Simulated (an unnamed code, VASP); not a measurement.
Y3Si2F in VASP and in the unnamed code

```xyz
6
Lattice="4.0564 0.0000 0.0000 0.0000 4.0564 0.0000 0.0000 0.0000 7.1224" Properties=species:S:1:pos:R:3 pbc="T T T"
Y     2.0282    2.0282    3.1888
Y     2.0282    2.0282    6.0153
Y     0.0000    0.0000    1.4550
Si    2.0282    0.0000    5.6010
Si    0.0000    2.0282    5.6010
F     0.0000    0.0000    4.6169
```

Alike in both runs: task relaxation of cell and atoms; functional PBE; k mesh 4 × 4 × 4; occupations gaussian, width 0.1 eV; no spin polarisation.

|  | VASP | unnamed code |
| --- | --- | --- |
| version | VASP 6.6.1 | unnamed code |
| potentials or method | VASP PAW PBE potentials, release 64 (Y_sv, Si, F), cutoff 600 eV | scalar-relativistic, plane waves, PAW |
| valence electrons in the cell | 48 | 48 |

|  | VASP | unnamed code | unnamed code less VASP |
| --- | --- | --- | --- |
| gap on the k mesh at the Fermi level, each at its own relaxed structure (eV) | none | none | - |
| relaxed volume (Å³/atom) | 22.73 | 22.62 | -0.101 |
| relaxed cell length with the largest relative difference (Å) | 8.237 | 10.372 | +2.1349 |

A gap of «none» marks a metal or a gap that the smearing closes. One of these differences is far larger than is usual between the two programs; its cause wasn't traced.

The k mesh is coarse, so the values compare programs but aren't converged. Noted on VASP's run: the volume moved by over 15 %.

Cost of the runs:

- unnamed code: 200 s of wall time on 1 thread of an Arm Neoverse V2, started by `dft run input.yaml --threads 1 --pin off --max-ram 2560MiB --backend cpu --events-out ev --progress --plain --runs-dir out`.

Each run was timed once on a host shared with other jobs, which can slow it. The unnamed code's time covers its whole relaxation, of 31 steps. The unnamed code was a development build. These times show the scale of the cost.
